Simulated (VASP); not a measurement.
Wanted: the native input for a VASP 6.6.1 run.

| Quantity | Value |
| --- | --- |
| Task | single point |
| Functional | PBEsol |
| Potentials or basis | VASP PAW PBE potentials, release 64 (Nb_sv, C) |
| Cutoff | 600 eV |
| k mesh | 10 × 10 × 10 |
| Occupations | fermi-dirac, width 0.05 eV |
| Spin | no spin polarisation |
| Dipole correction | no |
| Further INCAR settings | ALGO = Normal; EDIFF = 1e-06; NBANDS = 16 |

The structure of NbC (Niobocarbide) lies in POSCAR:

```
NbC
1.0
    0.0000000000      2.1889341392      2.1889341392
    2.1889341392      0.0000000000      2.1889341392
    2.1889341392      2.1889341392      0.0000000000
Nb C
1 1
Direct
    0.0000000000      0.0000000000      0.0000000000
    0.5000000000      0.5000000000      0.5000000000
```

These files were run (other wordings do the same):

INCAR

```
SYSTEM = NbC
PREC     = Accurate       ! precision mode
ENCUT    = 600            ! plane-wave cutoff, eV
EDIFF    = 1E-6           ! SCF threshold, eV
ISMEAR   = -1             ! smearing method
SIGMA    = 0.05           ! smearing width, eV
LREAL    = .FALSE.        ! projectors in reciprocal space
LASPH    = .TRUE.         ! aspherical terms in the spheres
NELM     = 120            ! most SCF steps
ALGO     = Normal         ! electronic algorithm
ISIF     = 2              ! what is computed and relaxed
LWAVE    = .FALSE.        ! write WAVECAR
LCHARG   = .FALSE.        ! write CHGCAR
GGA      = PS             ! functional
NBANDS   = 16             ! bands
GGA_COMPAT= .FALSE.
```

KPOINTS

```
Automatic mesh
0
G
  10 10 10
  0 0 0
```

Potentials or basis: VASP PAW PBE potentials, release 64 (Nb_sv, C).

Launch:

```sh
$ cat potpaw_PBE.64/Nb_sv/POTCAR potpaw_PBE.64/C/POTCAR > POTCAR
$ mpirun -np 1 vasp_std > vasp.out
```

Results of the run:

* Pressure: 16.7 GPa

Caveat: the PAW data sets were made with another functional, which shifts forces and pressure a little.

It took 23 s on 1 thread of Intel(R) Xeon(R) Platinum 8375C CPU @ 2.90GHz (Ice Lake), with other jobs on the host, peak memory 0.17 GiB.
